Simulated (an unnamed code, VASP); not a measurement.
This is a calculation of CuAu3 for VASP 6.6.1.

INCAR

```
SYSTEM = CuAu3
ALGO = Fast
EDIFF = 1E-6
ENCUT = 520
GGA = PS
ISIF = 2
ISMEAR = -1
LASPH = .True.
LCHARG = .True.
LELF = .True.
LREAL = .False.
LVHAR = .True.
LWAVE = .False.
NBANDS = 30
NELM = 80
PREC = Accurate
SIGMA = 0.05
```

KPOINTS

```
k-points
0
Gamma
  9 9 9
  0 0 0
```

Contents of POSCAR:

```
CuAu3
1.0
   -1.9906277700      1.9906277700      4.0820992900
    1.9906277700     -1.9906277700      4.0820992900
    1.9906277700      1.9906277700     -4.0820992900
Au Cu
3 1
Direct
    0.5000000000      0.5000000000      0.0000000000
    0.2500000000      0.7500000000      0.5000000000
    0.7500000000      0.2500000000      0.5000000000
    0.0000000000      0.0000000000      0.0000000000
```

Potentials or basis: VASP PAW PBE potentials, release 64 (Au, Cu).

Launch:

```console
$ cat potpaw_PBE.64/Au/POTCAR potpaw_PBE.64/Cu/POTCAR > POTCAR
$ mpirun -np 1 vasp_std > vasp.out
```

Question: Set up the same calculation for the unnamed code. Potentials there: all-electron LAPW, scalar-relativistic.

Answer: As run (the cutoff follows the program's own potentials):

input.yaml

```yaml
crystal:
  lattice:
    - [-1.99062777, 1.99062777, 4.08209929]
    - [1.99062777, -1.99062777, 4.08209929]
    - [1.99062777, 1.99062777, -4.08209929]
  atoms:
    - { symbol: Au, position: [0.5, 0.5, 0.0] }
    - { symbol: Au, position: [0.25, 0.75, 0.5] }
    - { symbol: Au, position: [0.75, 0.25, 0.5] }
    - { symbol: Cu, position: [0.0, 0.0, 0.0] }
kpoints:
  mp_grid: { grid: [9, 9, 9] }
scf:
  occupations: { method: fermi_dirac, width: 0.05 }
hamiltonian:
  xc: pbesol
  pseudopotentials: { kind: all_electron, lapw: { basis_error: 0.001 } }
output:
  forces: true
  stress: true
  eigenvalues: true
```

Potentials or basis: all-electron LAPW, scalar-relativistic.

Launch:

```sh
$ dft run input.yaml --threads 2 --pin off --max-ram 8192MiB --backend cpu --events-out ev --progress --plain --runs-dir out
```

Both were run:

|  | VASP | unnamed code | unnamed code less VASP |
| --- | --- | --- | --- |
| gap on the k mesh at the Fermi level (eV) | none | none | - |
| pressure (GPa) | -4.6 | -4.6 | +0.03 |
| traceless stress, the component that is largest in VASP (GPa) | -0.17 | -0.16 | +0.009 |

VASP's potentials were made for PBE, not for PBEsol. A gap of «none» marks a metal or a gap that the smearing closes. The unnamed code ran all-electron here, and VASP with PAW potentials.

Spin-orbit coupling is off throughout.

Time and hardware:

- unnamed code: 120 s of wall time on 2 threads of an Intel Xeon at 2.5 GHz (Skylake/Cascade Lake), started by `dft run input.yaml --threads 2 --pin off --max-ram 8192MiB --backend cpu --events-out ev --progress --plain --runs-dir out`.

Each time is that of a single run on a host shared with other jobs, which can slow it. A time includes anything else that the run computed. The unnamed code was a development build. These times show the scale of the cost.
